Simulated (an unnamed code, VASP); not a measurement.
One calculation of Rb2Sb, two programs

```
Rb Sb
1.0
     8.04821    0.00000    0.00000
     0.00000    8.04821    0.00000
     0.00000    0.00000    8.04821
Rb Sb
4 2
Direct
  0.25000 0.25000 0.25000
  0.25000 0.75000 0.75000
  0.75000 0.75000 0.25000
  0.75000 0.25000 0.75000
  0.00000 0.00000 0.00000
  0.50000 0.50000 0.50000
```

Alike in both runs: functional PBE; k mesh 6 × 6 × 6; occupations gaussian, width 0.1 eV; no spin polarisation.

The unnamed code relaxed the structure, and its values are those at the end. VASP's run is a single point on that final structure, the one shown.

|  | VASP | unnamed code |
| --- | --- | --- |
| version | VASP 6.6.1 | unnamed code |
| potentials or method | VASP PAW PBE potentials, release 64 (Rb_sv, Sb) | scalar-relativistic, plane waves, PAW |
| plane-wave cutoff (eV) | 520 | 420 |
| valence electrons in the cell | 46 | 66 |

|  | VASP | unnamed code | unnamed code less VASP |
| --- | --- | --- | --- |
| gap on the k mesh at the Fermi level (eV) | none | none | - |
| pressure (GPa) | 0.0 | 0.0 | -0.01 |

A gap of «none» marks a metal or a gap that the smearing closes. VASP's potentials hold 46 valence electrons a cell and the unnamed code's 66, so a difference there can come from the potentials and not from the codes.

Neither program's run includes spin-orbit coupling.

Time and hardware:

- unnamed code: 161 s of wall time on 1 thread of an Intel Xeon Platinum 8488C (Sapphire Rapids), started by `dft run input.yaml --threads 1 --pin off --max-ram 2560MiB --backend cpu --events-out ev --progress --plain --runs-dir out`.

Each run was timed once on a host shared with other jobs, which can slow it. The unnamed code's time covers its whole relaxation, of 4 steps. The unnamed code was a development build.
